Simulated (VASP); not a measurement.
# Dy3GaS2: relaxation of cell and atoms with PBE

Dy3GaS2:

```
Dy Ga S
1.0
     5.22939    0.00000    0.00000
     0.00000    5.22939    0.00000
     0.00000    0.00000    6.16104
Dy Ga S
3 1 2
Direct
  0.00000 0.50000 0.66316
  0.50000 0.00000 0.33684
  0.50000 0.50000 0.00000
  0.00000 0.00000 0.50000
  0.00000 0.00000 0.00000
  0.50000 0.50000 0.50000
```

The cell was generated, and may not be a known phase.

- Program: VASP 6.6.1
- Task: relaxation of cell and atoms
- Functional: PBE
- Potentials or basis: VASP PAW PBE potentials, release 64 (Dy_3, Ga_d, S), 4f in core
- Cutoff: 500 eV
- k mesh: 3 × 3 × 3
- Occupations: gaussian, width 0.2 eV
- Spin: no spin polarisation
- Dipole correction: no
- Further INCAR settings: ALGO = Normal; EDIFF = 1e-07; IBRION = 2; EDIFFG = -0.08; NSW = 36; ISIF = 3

The relaxed volume is 26.43 Å³/atom. The relaxed cell is a = 5.428 Å, b = 5.428 Å, c = 5.382 Å, α = 90.00°, β = 90.00°, γ = 90.00° and the space group after relaxing (to 0.1 Å) is P-4m2 (No. 115). The energy gained by relaxing is 118.2 meV/atom. The ionic steps are 15 and the pressure after relaxing is 0.2 GPa. The largest force after relaxing is 0.015 eV/Å and the band gap on the k mesh is zero (bands 26 and 27 overlap by 0.63 eV).

Forces in eV/Å, atoms in the order of the input:
```
Dy   0.000  0.000  0.015
Dy   0.000  0.000 -0.015
Dy   0.000  0.000  0.000
Ga   0.000  0.000  0.000
S    0.000  0.000  0.000
S    0.000  0.000  0.000
```

Stress tensor (GPa, compression positive):
```
 0.35  0.00  0.00
 0.00  0.35  0.00
 0.00  0.00 -0.25
```

Step by step:
```tsv
step	energy change (eV)	largest force (eV/Å)	pressure (GPa)	volume (Å³)
1	0.0000	0.7387	-2.40	168.48
2	-0.2751	0.5077	-0.29	158.33
3	-0.3787	0.3350	2.20	150.04
4	-0.5495	0.3619	1.56	151.42
5	-0.5668	0.3797	1.48	151.94
6	-0.6053	0.3755	-0.38	157.56
7	-0.6056	0.3748	-0.52	158.05
8	-0.6263	0.3279	-0.39	157.76
9	-0.6539	0.1895	0.05	157.01
10	-0.6753	0.1588	0.11	157.03
11	-0.6977	0.0919	0.42	156.99
12	-0.6984	0.0988	0.37	157.00
13	-0.7071	0.0580	-0.36	159.75
14	-0.7071	0.0574	-0.39	159.80
15	-0.7094	0.0153	0.15	158.59
```

Final structure:
```
Dy Ga S
1.0
     5.42841    0.00000    0.00000
     0.00000    5.42841    0.00000
     0.00000    0.00000    5.38188
Dy Ga S
3 1 2
Direct
  0.00000 0.50000 0.57956
  0.50000 0.00000 0.42044
  0.50000 0.50000 0.00000
  0.00000 0.00000 0.50000
  0.00000 0.00000 0.00000
  0.50000 0.50000 0.50000
```

Levels at points of the mesh, in eV from the Fermi level:
```
           k point  band 22  band 23  band 24  band 25  band 26  band 27  band 28  band 29  band 30  band 31
(0.00, 0.00, 0.00)    -2.74    -2.74    -1.67    -0.88    -0.64    -0.64    -0.59     1.41     1.41     2.30
```

It took 3.9 min on 1 thread of AMD EPYC 9R45 96-Core Processor (Zen 5) (shared host), peak memory 0.26 GiB.

Caveat: the k points lie up to 0.39 Å⁻¹ apart in the final cell, too coarse for converged energies and pressures of a metal; spin-orbit coupling is left out, which moves the levels of the heavy elements; the 4f electrons are frozen in the core, so they carry no moment and show no levels; the run has no spin polarisation. With open d or f shells a metallic result of PBE can be an artefact of self-interaction; +U or a hybrid may open a gap.
